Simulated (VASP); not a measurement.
Input of a VASP 6.6.1 run:

Contents of INCAR:

```
SYSTEM = Cd3Fe
ALGO = Fast
EDIFF = 1E-7
ENCUT = 520
GGA = PE
ISIF = 2
ISMEAR = 0
LASPH = .True.
LCHARG = .False.
LREAL = .False.
LWAVE = .False.
NBANDS = 30
NELM = 60
PREC = Accurate
SIGMA = 0.1
```

KPOINTS

```
k-points
0
Gamma
  12 12 12
  0 0 0
```

File POSCAR:

```
Cd3Fe
1.0
    0.0000000000      3.3620524758      3.3620524758
    3.3620524758      0.0000000000      3.3620524758
    3.3620524758      3.3620524758      0.0000000000
Cd Fe
3 1
Direct
    0.2500000000      0.2500000000      0.2500000000
    0.7500000000      0.7500000000      0.7500000000
    0.5000000000      0.5000000000      0.5000000000
    0.0000000000      0.0000000000      0.0000000000
```

Potentials or basis: VASP PAW PBE potentials, release 64 (Cd, Fe).

The run is started by

```console
$ cat potpaw_PBE.64/Cd/POTCAR potpaw_PBE.64/Fe/POTCAR > POTCAR
$ mpirun -np 1 vasp_std > vasp.out
```

Q: What does it give for the pressure?

A: -3.2 GPa.

Q: Estimate the band gap on the k mesh.

A: Zero (bands 22 and 23 overlap by 2.70 eV).

Caveat: the cell stands under tension; the run has no spin polarisation. Spin polarisation is off, so any magnetic state and its effect on volume and gap are missing.

Time and hardware: the PBE single point behind this (4 atoms in its input) took 5.5 min of wall time on one MPI rank of Intel Xeon 8259CL. The host was shared with other jobs.
